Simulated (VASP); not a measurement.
# MgTe (F-43m) in VASP: a series of runs, part 2 of 2

VASP 6.6.1. Earlier steps stand in the parts before.

### 3 Single point, r2SCAN

Contents of POSCAR:

```
MgTe
1.0
    0.0000000000      3.2319988239      3.2319988239
    3.2319988239      0.0000000000      3.2319988239
    3.2319988239      3.2319988239      0.0000000000
Te Mg
1 1
Direct
    0.2500000000      0.2500000000      0.2500000000
    0.0000000000      0.0000000000      0.0000000000
```

Contents of INCAR.step1:

```
SYSTEM = MgTe
  PREC = Accurate
  ENCUT = 660
  ISMEAR = 0
  SIGMA = 0.01
  LREAL = .FALSE.
  LASPH = .TRUE.
  NELM = 120
  NBANDS = 11
  GGA = PE
  ALGO = Normal
  EDIFF = 1E-5
  LWAVE = .TRUE.
  LCHARG = .FALSE.
  GGA_COMPAT = .FALSE.
```

Contents of INCAR.step2:

```
SYSTEM = MgTe
  PREC = Accurate
  ENCUT = 660
  EDIFF = 1E-6
  ISMEAR = 0
  SIGMA = 0.01
  LREAL = .FALSE.
  LASPH = .TRUE.
  NELM = 120
  ALGO = Normal
  ISIF = 2
  LWAVE = .FALSE.
  LCHARG = .FALSE.
  METAGGA = R2SCAN
  LMIXTAU = .TRUE.
  NBANDS = 11
  ISTART = 1
  GGA_COMPAT = .FALSE.
```

Contents of KPOINTS:

```
Automatic mesh
0
G
  8 8 8
  0 0 0
```

Potentials or basis: VASP PAW PBE potentials, release 64 (Te, Mg).

On the command line:

```console
> cat potpaw_PBE.64/Te/POTCAR potpaw_PBE.64/Mg/POTCAR > POTCAR
> cp INCAR.step1 INCAR
> mpirun -np 1 vasp_std > vasp.out
> cp INCAR.step2 INCAR
> mpirun -np 1 vasp_std > vasp.out
```

OUTCAR:

```text
SYSTEM = MgTe
   PREC = Accurate
   ENCUT = 660
   EDIFF = 1E-6
   ISMEAR = 0
   LREAL = .FALSE.
   LASPH = .TRUE.
   NELM = 120
   ISIF = 2
   METAGGA = R2SCAN
   ISTART = 1

 ion  position               nearest neighbor table
   1  0.250  0.250  0.250-   2 2.80   2 2.80   2 2.80   2 2.80
   2  0.000  0.000  0.000-   1 2.80   1 2.80   1 2.80   1 2.80

  LATTYP: Found a face centered cubic cell.
 ALAT       =     6.4639976478

  Lattice vectors:

 A1 = (   0.0000000000,   3.2319988239,   3.2319988239)
 A2 = (   3.2319988239,   0.0000000000,   3.2319988239)
 A3 = (   3.2319988239,   3.2319988239,   0.0000000000)

Analysis of symmetry for initial positions (statically):
=====================================================================
 Subroutine PRICEL returns:
 Original cell was already a primitive cell.

 Routine SETGRP: Setting up the symmetry group for a
 face centered cubic supercell.

 Subroutine GETGRP returns: Found 24 space group operations
 (whereof 24 operations were pure point group operations)
 out of a pool of 48 trial point group operations.

The static configuration has the point symmetry T_d .

Analysis of symmetry for dynamics (positions and initial velocities):
=====================================================================
 Subroutine PRICEL returns:
 Original cell was already a primitive cell.

 Routine SETGRP: Setting up the symmetry group for a
 face centered cubic supercell.

 Subroutine GETGRP returns: Found 24 space group operations
 (whereof 24 operations were pure point group operations)
 out of a pool of 48 trial point group operations.

The dynamic configuration has the point symmetry T_d .

 Subroutine INISYM returns: Found 24 space group operations
 (whereof 24 operations are pure point group operations),
 and found     1 'primitive' translations

----------------------------------------------------------------------------------------

                                     Primitive cell

  volume of cell :      67.5217

[... 111 lines left out ...]
  Thomas-Fermi vector in A             =   1.912049
   LORBIT       =      0    0 simple, 1 ext, 2 COOP (PROOUT), +10 PAW based schemes
   METAGGA = R2SCAN    functional components
   LHFCALC =     F    Hartree Fock is set to
   AEXX    =    0.0000 exact exchange contribution
   IVDW    =     0    specifies the selected vdW correction
   LEPSILON=     F    determine dielectric tensor
   LRPA    =     F    only Hartree local field effects (RPA)
 non-spin polarized calculation
 Gauss-broadening in eV      SIGMA  =   0.01
  energy-cutoff  :      660.00
  volume of cell :       67.52
 maximum number of plane-waves:      2640
 NGX is ok and might be reduce to    40
   NGX = 19   NGY = 19   NGZ = 19

 number of electron       8.0000000 magnetization

 Free energy of the ion-electron system (eV)
  ---------------------------------------------------
  ext. energy  EPLUGINS =         0.00000000
  ---------------------------------------------------
  free energy    TOTEN  =       -31.68015786 eV

  energy without entropy =      -31.68015786  energy(sigma->0) =      -31.68015786

 E-fermi :   1.6613     XC(G=0):  -8.1882

 val. band max:        1.6207542693   @ k =   0.0000   0.0000   0.0000
 cond. band min:       4.7139775068   @ k =   0.0000   0.0000   0.0000
 fundamental gap:      3.0932232375
 Fermi energy:         1.6613061281

 k-point     1 :       0.0000    0.0000    0.0000
  band No.  band energies     occupation
      1      -8.8745      2.00000
      2       1.6208      2.00000
      3       1.6208      2.00000
      4       1.6208      2.00000
      5       4.7140      0.00000
      6       7.6023      0.00000
      7       7.6023      0.00000
      8       7.6023      0.00000
      9      10.7437      0.00000
     10      10.7437      0.00000
     11      11.1115      0.00000
[... 309 lines left out ...]
 k-point    24 :      -0.3750    0.2500    0.1250
  band No.  band energies     occupation
      1      -8.1471      2.00000
      2      -1.3348      2.00000
      3       0.1589      2.00000
      4       0.8397      2.00000
      5       6.4694      0.00000
      6       6.9748      0.00000
      7       8.8747      0.00000
      8       9.3967      0.00000
      9      10.6091      0.00000
     10      12.3640      0.00000
     11      13.4357      0.00000

 [... further k-points ...]
[... 5 lines left out ...]
  --------------------------------------------------------------------------------------
  -------------------------------------------------------------------------------------
  Total       -0.0274476     -0.0274476     -0.0274476      0.0000000      0.0000000      0.0000000
  in kB       -0.6512862     -0.6512862     -0.6512862      0.0000000      0.0000000      0.0000000
  external PRESSURE =      -0.6512862 kB  Pullay stress =       0.0000000 kB

 VOLUME and BASIS-vectors are now :
 -----------------------------------------------------------------------------
  energy-cutoff  :      660.00
  volume of cell :       67.52
      direct lattice vectors                 reciprocal lattice vectors
     0.000000000  3.231998824  3.231998824    -0.154703027  0.154703027  0.154703027
     3.231998824  0.000000000  3.231998824     0.154703027 -0.154703027  0.154703027
     3.231998824  3.231998824  0.000000000     0.154703027  0.154703027 -0.154703027

 POSITION                                       TOTAL-FORCE (eV/Angst)
 -----------------------------------------------------------------------------------
      1.61600      1.61600      1.61600         0.000000      0.000000      0.000000
      0.00000      0.00000      0.00000        -0.000000     -0.000000     -0.000000
 -----------------------------------------------------------------------------------
    total drift:                                0.000000      0.000000      0.000000

  FREE ENERGIE OF THE ION-ELECTRON SYSTEM (eV)
  ---------------------------------------------------
  free  energy   TOTEN  =       -31.6801578618 eV

  energy  without entropy=      -31.6801578618  energy(sigma->0) =      -31.68015786
```

OUTCAR.step1:

```text
SYSTEM = MgTe
   PREC = Accurate
   ENCUT = 660
   ISMEAR = 0
   LREAL = .FALSE.
   LASPH = .TRUE.
[... 558 lines left out ...]
      1.61600      1.61600      1.61600        -0.000000     -0.000000     -0.000000
      0.00000      0.00000      0.00000         0.000000      0.000000      0.000000
 -----------------------------------------------------------------------------------
    total drift:                                0.000000      0.000000      0.000000

  FREE ENERGIE OF THE ION-ELECTRON SYSTEM (eV)
  ---------------------------------------------------
  free  energy   TOTEN  =        -6.4010060303 eV

  energy  without entropy=       -6.4010060303  energy(sigma->0) =       -6.40100603
```

Run time: 54 s. Hardware: 1 thread of Intel Xeon 6975P-C (Granite Rapids), shared host; peak memory 0.27 GiB.

Results:

```
Free energy            : -31.6802 eV
Pressure               : -0.1 GPa
Band gap on the k mesh : 3.09 eV, direct
```

Caveat: the PAW data sets were made with another functional, which shifts forces and pressure a little; spin-orbit coupling is left out, which moves the levels of the heavy elements. r2SCAN opens gaps a little over a GGA but as a rule still falls short of measured ones.

### 4 Single point, HSE06

POSCAR is that of step 3.

Contents of INCAR.step1:

```
PREC = Accurate ; ENCUT = 520
EDIFF = 1E-5 ; ISMEAR = 0
SIGMA = 0.01 ; LREAL = False
LASPH = True ; NELM = 120
ALGO = Normal ; ISIF = 2
LWAVE = True ; LCHARG = False
NBANDS = 11 ; GGA = PE
GGA_COMPAT = False
```

Contents of INCAR.step2:

```
PREC = Accurate ; ENCUT = 520
EDIFF = 1E-6 ; ISMEAR = 0
SIGMA = 0.01 ; LREAL = False
LASPH = True ; NELM = 120
ALGO = Normal ; ISIF = 2
LWAVE = False ; LCHARG = False
GGA = PE ; LHFCALC = True
HFSCREEN = 0.2079 ; PRECFOCK = Normal
NBANDS = 11 ; ISTART = 1
GGA_COMPAT = False
```

Contents of KPOINTS:

```
regular mesh
0
Gamma
  4 4 4
```

On the command line:

```console
> cat potpaw_PBE.64/Te/POTCAR potpaw_PBE.64/Mg/POTCAR > POTCAR
> cp INCAR.step1 INCAR
> mpirun -np 1 vasp_std > vasp.out
> cp INCAR.step2 INCAR
> mpirun -np 1 vasp_std > vasp.out
```

Wall time 85 s (1 thread of Intel Xeon 6975P-C (Granite Rapids), shared host); peak memory 0.31 GiB.

The run converged. Its results:

```yaml
Free_energy: -7.5344 eV
Pressure: -0.1 GPa
Band_gap_on_the_k_mesh: 3.17 eV, direct
```

Levels at points of the mesh, in eV from the valence-band top:
```tsv
k point	band 2	band 3	band 4	band 5	band 6	band 7
(0.00, 0.00, 0.00)	0.00	0.00	0.00	3.17	6.37	6.37
(0.50, 0.00, 0.00)	-3.49	-0.45	-0.45	4.01	6.41	6.41
(0.50, 0.50, 0.00)	-3.30	-1.28	-1.28	3.57	4.34	10.80
```

Caveat: the k points lie up to 0.42 Å⁻¹ apart; the PAW data sets were made with another functional, which shifts forces and pressure a little; spin-orbit coupling is left out, which moves the levels of the heavy elements. A k mesh can miss the band edges.

### 5 Single point, HSE06

POSCAR is that of step 4.

Contents of INCAR.step1:

```
SYSTEM = MgTe
PREC = Accurate
ENCUT = 520
EDIFF = 1E-5
ISMEAR = 0
SIGMA = 0.01
LREAL = .False.
LASPH = .True.
NELM = 120
ALGO = Normal
ISIF = 2
LWAVE = .True.
LCHARG = .False.
NBANDS = 11
GGA = PE
GGA_COMPAT = .False.
```

Contents of INCAR.step2:

```
SYSTEM = MgTe
PREC = Accurate
ENCUT = 520
EDIFF = 1E-6
ISMEAR = 0
SIGMA = 0.01
LREAL = .False.
LASPH = .True.
NELM = 120
ALGO = Normal
ISIF = 2
LWAVE = .False.
LCHARG = .False.
GGA = PE
LHFCALC = .True.
HFSCREEN = 0.2079
PRECFOCK = Normal
NBANDS = 11
ISTART = 1
GGA_COMPAT = .False.
```

Contents of KPOINTS:

```
regular mesh
0
Gamma
  6 6 6
  0 0 0
```

On the command line:

```console
> cat potpaw_PBE.64/Te/POTCAR potpaw_PBE.64/Mg/POTCAR > POTCAR
> cp INCAR.step1 INCAR
> mpirun -np 1 vasp_std > vasp.out
> cp INCAR.step2 INCAR
> mpirun -np 1 vasp_std > vasp.out
```

It took 8.5 min on 1 thread of Intel Xeon 6975P-C (Granite Rapids), shared host; peak memory 0.33 GiB.

Results (log left out):

```
Free energy            : -7.5577 eV
Pressure               : -0.2 GPa
Band gap on the k mesh : 3.16 eV, direct
```

Levels at points of the mesh, in eV from the valence-band top:
```
           k point  band 1  band 2  band 3  band 4  band 5  band 6  band 7  band 8  band 9
(0.00, 0.00, 0.00)  -11.11    0.00    0.00    0.00    3.16    6.37    6.37    6.37    9.61
(0.50, 0.00, 0.00)  -10.44   -3.49   -0.46   -0.46    4.01    6.41    6.41    8.28   10.83
(0.50, 0.50, 0.00)  -10.21   -3.30   -1.28   -1.28    3.57    4.33   10.80   10.80   11.01
```

Caveat: the PAW data sets were made with another functional, which shifts forces and pressure a little; spin-orbit coupling is left out, which moves the levels of the heavy elements.

### 6 Summary

| level | k mesh | cutoff (eV) | grid for exact exchange (PRECFOCK) | screening parameter | gap on the mesh (eV) | pressure (GPa) |
| --- | --- | --- | --- | --- | --- | --- |
| PBEsol | 8 × 8 × 8 | 600 | - | - | 2.30 | -0.4 |
| r2SCAN | 8 × 8 × 8 | 660 | - | - | 3.09 | -0.1 |
| HSE06 | 4 × 4 × 4 | 520 | Normal | 0.2079 1/Å | 3.17 | -0.1 |
| HSE06 | 6 × 6 × 6 | 520 | Normal | 0.2079 1/Å | 3.16 | -0.2 |

Alike in all rows: task single point; potentials or basis VASP PAW PBE potentials, release 64 (Te, Mg); no spin polarisation; cell as given; smearing gaussian 0.01 eV.

Caveats: some runs use coarse meshes; the PAW data sets were made with another functional, which shifts forces and pressure a little; spin-orbit coupling is left out, which moves the levels of the heavy elements.

Absolute energies hang on the potentials; compare differences alone.
